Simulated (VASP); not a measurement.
# Sn in VASP: single point with PBE

Aim: the single point of Sn with PBE.

Program: VASP 6.6.1. These are calculated values, not measurements. Logs are shortened: lines on timing, memory, paths and dates and some standing lists are left out, and cuts for length are marked.

**1. The cell of the first run**

The cell holds a sublattice, 1 atom: a = 5.590 Å, b = 5.590 Å, c = 5.590 Å, α = 60.00°, β = 60.00°, γ = 60.00°.

**2. Single point, PBE**

INCAR reads:

```
PREC = Accurate
ENCUT = 400
EDIFF = 1E-6
ISMEAR = 0
SIGMA = 0.1
LREAL = F
LASPH = T
NELM = 120
ALGO = Normal
ISIF = 2
LWAVE = F
LCHARG = F
GGA = PE
NBANDS = 13
GGA_COMPAT = F
```

KPOINTS reads:

```
regular mesh
0
Gamma
  8 8 8
```

POSCAR reads:

```
Sn
1.0
    0.0000000000      3.9524930000      3.9524930000
    3.9524930000      0.0000000000      3.9524930000
    3.9524930000      3.9524930000      0.0000000000
Sn
1
Direct
    0.0000000000      0.0000000000      0.0000000000
```

Potentials or basis: VASP PAW PBE potentials, release 64 (Sn_d).

On the command line:

```sh
cat potpaw_PBE.64/Sn_d/POTCAR > POTCAR
mpirun -np 1 vasp_std > vasp.out
```

OUTCAR:

```text
PREC = Accurate
   ENCUT = 400
   EDIFF = 1E-6
   ISMEAR = 0
   LREAL = F
   LASPH = T
   NELM = 120
   ISIF = 2
   GGA = PE

 ion  position               nearest neighbor table
   1  0.000  0.000  0.000-

  LATTYP: Found a face centered cubic cell.
 ALAT       =     7.9049860000

  Lattice vectors:

 A1 = (   0.0000000000,   3.9524930000,   3.9524930000)
 A2 = (   3.9524930000,   0.0000000000,   3.9524930000)
 A3 = (   3.9524930000,   3.9524930000,   0.0000000000)

Analysis of symmetry for initial positions (statically):
=====================================================================
 Subroutine PRICEL returns:
 Original cell was already a primitive cell.

 Routine SETGRP: Setting up the symmetry group for a
 face centered cubic supercell.

 Subroutine GETGRP returns: Found 48 space group operations
 (whereof 48 operations were pure point group operations)
 out of a pool of 48 trial point group operations.

The static configuration has the point symmetry O_h .

Analysis of symmetry for dynamics (positions and initial velocities):
=====================================================================
 Subroutine PRICEL returns:
 Original cell was already a primitive cell.

 Routine SETGRP: Setting up the symmetry group for a
 face centered cubic supercell.

 Subroutine GETGRP returns: Found 48 space group operations
 (whereof 48 operations were pure point group operations)
 out of a pool of 48 trial point group operations.

The dynamic configuration has the point symmetry O_h .

 Subroutine INISYM returns: Found 48 space group operations
 (whereof 48 operations are pure point group operations),
 and found     1 'primitive' translations

----------------------------------------------------------------------------------------

                                     Primitive cell

  volume of cell :     123.4933

  direct lattice vectors                    reciprocal lattice vectors
     0.000000000  3.952493000  3.952493000    -0.126502438  0.126502438  0.126502438
     3.952493000  0.000000000  3.952493000     0.126502438 -0.126502438  0.126502438
     3.952493000  3.952493000  0.000000000     0.126502438  0.126502438 -0.126502438

  length of vectors
     5.589669206  5.589669206  5.589669206     0.219108650  0.219108650  0.219108650

  position of ions in fractional coordinates (direct lattice)
     0.000000000  0.000000000  0.000000000

  ion indices of the primitive-cell ions
   primitive index   ion index
                 1           1

----------------------------------------------------------------------------------------

 KPOINTS: regular mesh

Automatic generation of k-mesh.
 Grid dimensions read from file:
 generate k-points for:    8    8    8

 Generating k-lattice:

  Cartesian coordinates                     Fractional coordinates (reciprocal lattice)
    -0.015812805  0.015812805  0.015812805     0.125000000  0.000000000  0.000000000
     0.015812805 -0.015812805  0.015812805     0.000000000  0.125000000  0.000000000
     0.015812805  0.015812805 -0.015812805     0.000000000  0.000000000  0.125000000

  Length of vectors
     0.027388581  0.027388581  0.027388581

  Shift w.r.t. Gamma in fractional coordinates (k-lattice)
     0.000000000  0.000000000  0.000000000

 Subroutine IBZKPT returns following result:
 ===========================================

 Found     29 irreducible k-points:

 Following reciprocal coordinates:
            Coordinates               Weight
  0.000000  0.000000  0.000000      1.000000
  0.125000  0.000000  0.000000      8.000000
  0.250000  0.000000  0.000000      8.000000
  0.375000  0.000000  0.000000      8.000000
  0.500000  0.000000  0.000000      4.000000
  0.125000  0.125000  0.000000      6.000000
[... 16 lines left out ...]
  0.500000  0.250000  0.125000     48.000000
 -0.375000  0.250000  0.125000     24.000000
 [... further k-points ...]
   k-points           NKPTS =     29   k-points in BZ     NKDIM =     29   number of bands    NBANDS=     13
   number of dos      NEDOS =    301   number of ions     NIONS =      1
   total plane-waves  NPLWV =  46656
   dimension x,y,z NGX =    36 NGY =   36 NGZ =   36
   dimension x,y,z NGXF=    72 NGYF=   72 NGZF=   72
   ions per type =               1
   NGX,Y,Z   is equivalent  to a cutoff of  10.71, 10.71, 10.71 a.u.
   NGXF,Y,Z  is equivalent  to a cutoff of  21.41, 21.41, 21.41 a.u.
 SYSTEM =  unknown system
   PREC   = accura    normal or accurate (medium, high low for compatibility)
   ISTART =      0    job   : 0-new  1-cont  2-samecut
   ICHARG =      2    charge: 1-file 2-atom 10-const
   ISPIN  =      1    spin polarized calculation?
   LNONCOLLINEAR =      F non collinear calculations
   LSORBIT =      F    spin-orbit coupling
   LASPH  =      T    aspherical Exc in radial PAW
   ENCUT  =  400.0 eV  29.40 Ry    5.42 a.u.   9.12  9.12  9.12*2*pi/ulx,y,z
   NELM   =    120;   NELMIN=  2; NELMDL= -5     # of ELM steps
   EDIFF  = 0.1E-05   stopping-criterion for ELM
   LREAL  =      F    real-space projection
   EDIFFG = 0.1E-04   stopping-criterion for IOM
   NSW    =      0    number of steps for IOM
   IBRION =     -1    ionic relax: 0-MD 1-quasi-New 2-CG
   NFREE  =      0    steps in history (QN), initial steepest desc. (CG)
   ISIF   =      2    stress and relaxation
   ISYM   =      2    0-nonsym 1-usesym 2-fastsym
   POTIM  = 0.5000    time-step for ionic-motion
   TEBEG  =    0.0;   TEEND  =   0.0 temperature during run
   PSTRESS=    0.0 pullay stress
   NELECT =      14.0000    total number of electrons
   NUPDOWN=      -1.0000    fix difference up-down
   EMIN   =  10.00;   EMAX   =-10.00  energy-range for DOS
   EFERMI =   0.00;   METHOD = LEGACY
   ISMEAR =     0;   SIGMA  =   0.10  broadening in eV -4-tet -1-fermi 0-gaus
   EFERMI_NEDOS =   21; number of points for ismear=-14 and -15
   IALGO  =     38    algorithm
   IMIX   =      4    mixing-type and parameters
     AMIX     =   0.40;   BMIX     =  1.00
     AMIX_MAG =   1.60;   BMIX_MAG =  1.00
  volume/ion in A,a.u.               =     123.49       833.37
  Fermi-wavevector in a.u.,A,eV,Ry     =   0.792324  1.497276  8.541439  0.627778
  Thomas-Fermi vector in A             =   1.898040
   LORBIT       =      0    0 simple, 1 ext, 2 COOP (PROOUT), +10 PAW based schemes
   GGA     = PE    functional components
   LHFCALC =     F    Hartree Fock is set to
   AEXX    =    0.0000 exact exchange contribution
   IVDW    =     0    specifies the selected vdW correction
   LEPSILON=     F    determine dielectric tensor
   LRPA    =     F    only Hartree local field effects (RPA)
 non-spin polarized calculation
 Gauss-broadening in eV      SIGMA  =   0.10
  energy-cutoff  :      400.00
  volume of cell :      123.49
 maximum number of plane-waves:      2272
   NGX = 19   NGY = 19   NGZ = 19

 number of electron      14.0000010 magnetization

 Free energy of the ion-electron system (eV)
  ---------------------------------------------------
  ext. energy  EPLUGINS =         0.00000000
  ---------------------------------------------------
  free energy    TOTEN  =        -1.03531074 eV

  energy without entropy =       -1.02222771  energy(sigma->0) =       -1.02876922

 E-fermi :  -1.2282     XC(G=0):  -4.9161

 val. band max:       -1.2295816403   @ k =   0.2500   0.2500   0.0000
 cond. band min:      -1.2070949967   @ k =  -0.3750   0.3750   0.1250
 fundamental gap:      0.0224866436
 Fermi energy:        -1.2281967127

 k-point     1 :       0.0000    0.0000    0.0000
  band No.  band energies     occupation
      1     -23.4928      2.00000
      2     -23.4928      2.00000
      3     -23.4925      2.00000
      4     -23.4925      2.00000
      5     -23.4925      2.00000
      6      -8.1571      2.00000
      7      -0.3716      0.00000
      8      -0.3716      0.00000
      9      -0.3716      0.00000
     10       1.6143      0.00000
     11       5.0806      0.00000
     12       5.0806      0.00000
     13       5.0806      0.00000

 k-point     2 :       0.1250    0.0000    0.0000
  band No.  band energies     occupation
      1     -23.4928      2.00000
      2     -23.4928      2.00000
      3     -23.4925      2.00000
      4     -23.4925      2.00000
      5     -23.4925      2.00000
      6      -8.1332      2.00000
      7      -0.7037      0.00000
      8      -0.3983      0.00000
      9      -0.3983      0.00000
     10       1.9916      0.00000
     11       4.6718      0.00000
     12       5.1818      0.00000
     13       5.1818      0.00000

 k-point     3 :       0.2500    0.0000    0.0000
  band No.  band energies     occupation
      1     -23.4928      2.00000
      2     -23.4928      2.00000
      3     -23.4925      2.00000
      4     -23.4924      2.00000
      5     -23.4924      2.00000
      6      -8.0734      2.00000
      7      -1.2669      1.41578
      8      -0.4598      0.00000
      9      -0.4598      0.00000
     10       2.5579      0.00000
     11       4.4571      0.00000
     12       5.1646      0.00000
     13       5.1646      0.00000
[... 305 lines left out ...]
 k-point    23 :       0.5000    0.2500    0.1250
  band No.  band energies     occupation
      1     -23.4928      2.00000
      2     -23.4928      2.00000
      3     -23.4925      2.00000
      4     -23.4924      2.00000
      5     -23.4923      2.00000
      6      -7.9774      2.00000
      7      -1.5831      2.00000
      8      -0.9494      0.00008
      9      -0.6412      0.00000
     10       3.4370      0.00000
     11       3.9743      0.00000
     12       4.4373      0.00000
     13       5.5346      0.00000

 k-point    24 :      -0.3750    0.2500    0.1250
  band No.  band energies     occupation
      1     -23.4928      2.00000
      2     -23.4928      2.00000
      3     -23.4924      2.00000
      4     -23.4924      2.00000
      5     -23.4923      2.00000
      6      -7.9558      2.00000
      7      -1.6715      2.00000
      8      -1.0043      0.00154
      9      -0.6858      0.00000
     10       3.5110      0.00000
     11       3.7892      0.00000
     12       4.9541      0.00000
     13       5.3945      0.00000

 [... further k-points ...]

------------------------ aborting loop because EDIFF is reached ----------------------------------------

  FORCE on cell =-STRESS in cart. coord.  units (eV):
  Direction    XX          YY          ZZ          XY          YZ          ZX
  --------------------------------------------------------------------------------------
  -------------------------------------------------------------------------------------
  Total       -1.6073826     -1.6073826     -1.6073826      0.0000000      0.0000000      0.0000000
  in kB      -20.8538631    -20.8538631    -20.8538631      0.0000000      0.0000000      0.0000000
  external PRESSURE =     -20.8538631 kB  Pullay stress =       0.0000000 kB

 VOLUME and BASIS-vectors are now :
 -----------------------------------------------------------------------------
  energy-cutoff  :      400.00
  volume of cell :      123.49
      direct lattice vectors                 reciprocal lattice vectors
     0.000000000  3.952493000  3.952493000    -0.126502438  0.126502438  0.126502438
     3.952493000  0.000000000  3.952493000     0.126502438 -0.126502438  0.126502438
     3.952493000  3.952493000  0.000000000     0.126502438  0.126502438 -0.126502438

 POSITION                                       TOTAL-FORCE (eV/Angst)
 -----------------------------------------------------------------------------------
      0.00000      0.00000      0.00000        -0.000000      0.000000     -0.000000
 -----------------------------------------------------------------------------------
    total drift:                               -0.000000      0.000000      0.000000

  FREE ENERGIE OF THE ION-ELECTRON SYSTEM (eV)
  ---------------------------------------------------
  free  energy   TOTEN  =        -1.0353107351 eV

  energy  without entropy=       -1.0222277062  energy(sigma->0) =       -1.02876922
```

Run time: 9.4 s. Hardware: 1 thread of Intel Xeon 6975P-C (Granite Rapids), shared host; peak memory 0.2 GiB.

Results:

```yaml
Free_energy: -1.0353 eV
Pressure: -2.1 GPa
Band_gap_on_the_k_mesh: zero (band 7 reaches -0.37 eV, above the bottom of band 8 at -1.36 eV)
```

Caveat: spin-orbit coupling is left out, which moves the levels of the heavy elements.
